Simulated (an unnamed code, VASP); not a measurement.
# Two plane-wave programs on InSb3

```
In Sb
1.0
     0.00000    3.66207    3.66207
     3.66207    0.00000    3.66207
     3.66207    3.66207    0.00000
In Sb
1 3
Direct
  0.05377 0.05377 0.94623
  0.25000 0.25000 0.25000
  0.75000 0.75000 0.75000
  0.50000 0.50000 0.50000
```

Alike in both runs: task single point; functional PBEsol; dispersion D3(BJ); k mesh 12 × 12 × 12; occupations gaussian, width 0.15 eV; no spin polarisation.

|  | VASP | unnamed code |
| --- | --- | --- |
| version | VASP 6.6.1 | unnamed code |
| potentials or method | VASP PAW PBE potentials, release 64 (In_d, Sb) | scalar-relativistic, plane waves, PAW |
| plane-wave cutoff (eV) | 520 | 420 |
| valence electrons in the cell | 28 | 58 |

The unnamed code gave:

| Item | Value |
| --- | --- |
| gap on the k mesh at the Fermi level (eV) | none |
| pressure (GPa) | 2.0 |
| traceless stress, the component that is largest in VASP (GPa) | -0.69 |
| rms of the force components (eV/Å) | 0.451 |

Q: What did VASP give for the same quantities?

A: gap on the k mesh at the Fermi level (eV): none; pressure (GPa): 2.0; traceless stress, the component that is largest in VASP (GPa): -0.69; rms of the force components (eV/Å): 0.454.

VASP's potentials were made for PBE, not for PBEsol. Atom by atom the forces differ by 0.003 eV/Å (rms over components). A gap of «none» marks a metal or a gap that the smearing closes. VASP's potentials hold 28 valence electrons a cell and the unnamed code's 58, so a difference there can come from the potentials and not from the codes.

Spin-orbit coupling is off throughout.

Cost of the runs:

- unnamed code: 16 s of wall time on 1 thread of an AMD EPYC 9R45 (Zen 5), started by `dft run input.yaml --threads 1 --pin off --max-ram 2560MiB --backend cpu --events-out ev --progress --plain --runs-dir out`.

Each time is that of a single run on a shared host, so it is rough. A time includes anything else that the run computed. The unnamed code was a development build. These times show the scale of the cost.
